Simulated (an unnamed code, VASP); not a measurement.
# Two plane-wave programs on HfO2

```
Hf O
1.0
     3.28061    0.00000    0.00000
    -1.64030    2.84109    0.00000
     0.00000    0.00000   29.27600
Hf O
1 2
Direct
  0.00000 0.00000 0.30742
  0.33333 0.66667 0.33943
  0.66667 0.33333 0.27540
```

Change from the starting cell: hydrostatic strain +1.5%.

Alike in both runs: task single point; functional r2SCAN; k mesh 12 × 12 × 1; no spin polarisation.

|  | VASP | unnamed code |
| --- | --- | --- |
| version | VASP 6.6.1 | unnamed code |
| potentials or method | VASP PAW PBE potentials, release 64 (Hf_pv, O) | plane waves, PAW |
| plane-wave cutoff (eV) | 520 | 500 |
| occupations | gaussian, width 0.01 eV | fixed |
| valence electrons in the cell | 22 | 38 |

The unnamed code gave:

| Property | Result |
| --- | --- |
| gap on the k mesh at the Fermi level (eV) | 5.40 |
| rms of the force components (eV/Å) | 0.000 |

Task: What did VASP give for the same quantities?

Result: gap on the k mesh at the Fermi level (eV): 5.40; rms of the force components (eV/Å): 0.095.

VASP's potentials were made for PBE, not for r2SCAN. Atom by atom the forces differ by 0.095 eV/Å (rms over components). VASP's potentials hold 22 valence electrons a cell and the unnamed code's 38, so a difference there can come from the potentials and not from the codes.

Spin-orbit coupling is off throughout.

Cost of the runs:

|  | VASP | unnamed code |
| --- | --- | --- |
| wall time | not given | 12 s |
| run on | 1 core | 4 threads |
| processor | Intel Xeon Platinum 8488C (Sapphire Rapids) | AMD EPYC (Zen 3) |
| launch command | `mpirun -np 1 vasp_std > vasp.out` | `dft run input.yaml --threads 4 --pin off --max-ram 5529MiB --backend cpu --events-out ev --progress --plain --runs-dir out` |

Each run was timed once on a host shared with other jobs, which can slow it. A time includes anything else that the run computed. The unnamed code was a development build. These times show the scale of the cost.
